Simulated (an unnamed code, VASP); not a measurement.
**Two plane-wave programs on ScRu3**

```
Ru Sc
1.0
     3.97439    0.00000    0.00000
     0.00000    3.97439    0.00000
     0.00000    0.00000    3.97439
Ru Sc
3 1
Cartesian
  0.0000 1.9872 1.9872
  1.9872 0.0000 1.9872
  1.9872 1.9872 0.0000
  0.0000 0.0000 0.0000
```

Alike in both runs: task single point; functional PBE; k mesh 5 × 5 × 5; occupations gaussian, width 0.15 eV; no spin polarisation.

|  | VASP | unnamed code |
| --- | --- | --- |
| version | VASP 6.6.1 | unnamed code |
| potentials or method | VASP PAW PBE potentials, release 64 (Ru_pv, Sc_sv) | PAW plane waves |
| plane-wave cutoff (eV) | 500 | 420 |
| valence electrons in the cell | 53 | 59 |

The unnamed code gave:

- gap on the k mesh at the Fermi level (eV): none
- pressure (GPa): -6.8

Problem. Which values does VASP return?

Solution. gap on the k mesh at the Fermi level (eV): none; pressure (GPa): -6.6.

A gap of «none» marks a metal or a gap that the smearing closes. With one functional, cell and mesh, what is left measures potentials, basis and numerics. VASP's potentials hold 53 valence electrons a cell and the unnamed code's 59, so a difference there can come from the potentials and not from the codes.

How long it took:

|  | VASP | unnamed code |
| --- | --- | --- |
| wall time | not given | 1.3 s |
| run on | 1 core | 1 thread |
| processor | Intel Xeon (Emerald Rapids) | Intel Xeon Platinum 8375C (Ice Lake) |
| launch command | `mpirun -np 1 vasp_std > vasp.out` | `dft run input.yaml --threads 1 --pin off --max-ram 2560MiB --backend cpu --events-out ev --progress --plain --runs-dir out` |

Each run was timed once on a host shared with other jobs, which can slow it. A run may also have computed things that aren't shown. The unnamed code was a development build.
